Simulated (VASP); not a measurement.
The system is TiCuCl2.

```
Ti Cu Cl
1.0
     3.56100    0.00000    0.00000
    -1.78050    3.08392    0.00000
     0.00000    0.00000    5.56557
Ti Cu Cl
1 1 2
Direct
  0.00000 0.00000 0.00000
  0.00000 0.00000 0.50000
  0.66667 0.33333 0.26390
  0.33333 0.66667 0.73610
```

- Program: VASP 6.6.1
- Task: relaxation of cell and atoms
- Functional: PBE
- Potentials or basis: VASP PAW PBE potentials, release 64 (Ti_sv, Cu, Cl)
- Cutoff: 600 eV
- k mesh: 6 × 6 × 4
- Occupations: gaussian, width 0.1 eV
- Spin: collinear spin
- Starting moments: [1.0, 1.0, 0.0, 0.0] μB

At the start: pressure 8.4 GPa; volume 15.28 Å³/atom.

How do energy, volume and symmetry change on relaxing?

Over 21 steps the energy falls by 131.5 meV/atom and the volume is 20.03 Å³/atom (+31.1 %); space group P-3m1 (No. 164, to 0.1 Å) before and after; moment 1.44 μB per cell.

The path:
```
step  energy change (eV)  largest force (eV/Å)  pressure (GPa)  volume (Å³)
   1              0.0000                0.6449            8.40        61.12
   2             -0.2199                0.5839            0.86        68.48
   3             -0.2308                0.5925           -0.33        70.25
   4             -0.2316                0.5941           -0.65        70.79
   5             -0.2701                0.5277           -0.33        70.76
   6             -0.3465                0.1796            1.47        70.69
   7             -0.2269                0.8508            7.69        70.53
   8             -0.3554                0.0108            2.40        70.66
   9             -0.3814                0.0010            1.89        72.23
  10             -0.4483                0.0049            0.91        77.05
  11             -0.4228                0.1139           -2.01        87.23
  12             -0.4674                0.0526           -0.30        81.00
  13             -0.4802                0.0741           -0.35        81.21
  14             -0.5099                0.1000           -0.47        81.70
  15             -0.4734                0.1116           -0.28        82.09
  16             -0.5172                0.0922           -0.53        81.85
  17             -0.5185                0.0939           -0.53        81.92
  18             -0.5215                0.1371            0.50        80.01
  19             -0.5219                0.1264            0.24        80.48
  20             -0.5252                0.0612            0.08        80.27
  21             -0.5259                0.0139           -0.02        80.11
```

Final structure:
```cif
data_structure
_symmetry_space_group_name_H-M 'P 1'
_symmetry_Int_Tables_number 1
_cell_length_a 4.1478
_cell_length_b 4.1478
_cell_length_c 5.3770
_cell_angle_alpha 90.000
_cell_angle_beta 90.000
_cell_angle_gamma 120.000
_cell_volume 80.11
loop_
_atom_site_label
_atom_site_type_symbol
_atom_site_fract_x
_atom_site_fract_y
_atom_site_fract_z
_atom_site_occupancy
Ti1 Ti 0.00000 0.00000 0.00000 1
Cu1 Cu 0.00000 0.00000 0.50000 1
Cl1 Cl 0.66667 0.33333 0.19842 1
Cl2 Cl 0.33333 0.66667 0.80158 1
```

Caveat: the volume moved by over 15 % at a fixed basis, so the end points are rough; a cell with one magnetic atom can't hold antiferromagnetic order, which such compounds often take.

Run time: the PBE cell relaxation behind this (4 atoms in its input) took 40 min on one MPI rank of AMD EPYC 9755. Command: `mpirun -np 1 vasp_std > vasp.out`. The host was shared, so the time is rough.
